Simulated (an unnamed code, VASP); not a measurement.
**Two plane-wave programs on TaZn2B3**

The input INCAR:

```
SYSTEM = TaZn2B3
PREC     = Accurate       ! precision mode
ENCUT    = 600            ! plane-wave cutoff, eV
EDIFF    = 1E-6           ! SCF threshold, eV
ISMEAR   = 0              ! smearing method
SIGMA    = 0.1            ! smearing width, eV
LREAL    = .False.        ! projectors in reciprocal space
LASPH    = .True.         ! aspherical terms in the spheres
NELM     = 100            ! most SCF steps
ALGO     = Normal         ! electronic algorithm
ISIF     = 3              ! what is computed and relaxed
LWAVE    = .False.        ! write WAVECAR
LCHARG   = .False.        ! write CHGCAR
GGA      = PE             ! functional
IBRION   = 2              ! ionic algorithm
NSW      = 90             ! ionic steps
EDIFFG   = -0.04          ! ionic threshold
```

Contents of KPOINTS:

```
Automatic mesh
0
Gamma
  6 6 4
  0 0 0
```

The input POSCAR:

```
TaZn2B3
1.0
    3.1654351300      0.0000000000      0.0000000000
    0.0000000000      3.1654351300      0.0000000000
    0.0000000000      0.0000000000      7.3857114700
Ta Zn B
1 2 3
Direct
    0.0000000000      0.0000000000      0.5000000000
    0.5000000000      0.5000000000      0.5000000000
    0.5000000000      0.5000000000      0.0000000000
    0.0000000000      0.0000000000      0.7328234500
    0.0000000000      0.0000000000      0.2671765500
    0.0000000000      0.0000000000      0.0000000000
```

Input for the unnamed code:

```yaml
crystal:
  lattice:
    - [3.16543513, 0.0, 0.0]
    - [0.0, 3.16543513, 0.0]
    - [0.0, 0.0, 7.38571147]
  atoms:
    - { symbol: Ta, position: [0.0, 0.0, 0.5] }
    - { symbol: Zn, position: [0.5, 0.5, 0.5] }
    - { symbol: Zn, position: [0.5, 0.5, 0.0] }
    - { symbol: B, position: [0.0, 0.0, 0.73282345] }
    - { symbol: B, position: [0.0, 0.0, 0.26717655] }
    - { symbol: B, position: [0.0, 0.0, 0.0] }
basis:
  ecutwfc: 420
kpoints:
  mp_grid: { grid: [6, 6, 4] }
hamiltonian:
  xc: pbe
scf:
  occupations: { method: gaussian, width: 0.1 }
  lower_state_search: "off"
output:
  forces: true
  stress: true
  eigenvalues: true
relax:
  adjacent_minimum: "off"
  f_tol: 0.04
  max_steps: 70
  cell: { stress_tol: 0.4 }
```

Alike in both runs: task relaxation of cell and atoms; functional PBE; k mesh 6 × 6 × 4; occupations gaussian, width 0.1 eV; no spin polarisation.

|  | VASP | unnamed code |
| --- | --- | --- |
| version | VASP 6.6.1 | unnamed code |
| potentials or method | VASP PAW PBE potentials, release 64 (Ta_pv, Zn, B), cutoff 600 eV | scalar-relativistic, plane waves, PAW |
| valence electrons in the cell | 44 | 46 |

The unnamed code gave:

* gap on the k mesh at the Fermi level, each at its own relaxed structure (eV): none
* relaxed volume (Å³/atom): 16.23
* relaxed length of the cell vector where the two differ most in proportion (Å): 3.564

**Question.** Estimate VASP's values.

**Answer.** gap on the k mesh at the Fermi level, each at its own relaxed structure (eV): none; relaxed volume (Å³/atom): 16.30; relaxed length of the cell vector where the two differ most in proportion (Å): 3.573.

A gap of «none» marks a metal or a gap that the smearing closes. VASP's potentials hold 44 valence electrons a cell and the unnamed code's 46, so a difference there can come from the potentials and not from the codes.

Neither program's run includes spin-orbit coupling. Noted on VASP's run: the volume moved by over 15 %.

How long it took:

- unnamed code: 72 s of wall time on 1 thread of an Arm Neoverse V1, started by `dft run input.yaml --threads 1 --pin off --max-ram 2560MiB --backend cpu --events-out ev --progress --plain --runs-dir out`.

Each time is that of a single run on a shared host, so it is rough. The unnamed code's time covers its whole relaxation, of 10 steps. The unnamed code was a development build. These times show the scale of the cost.
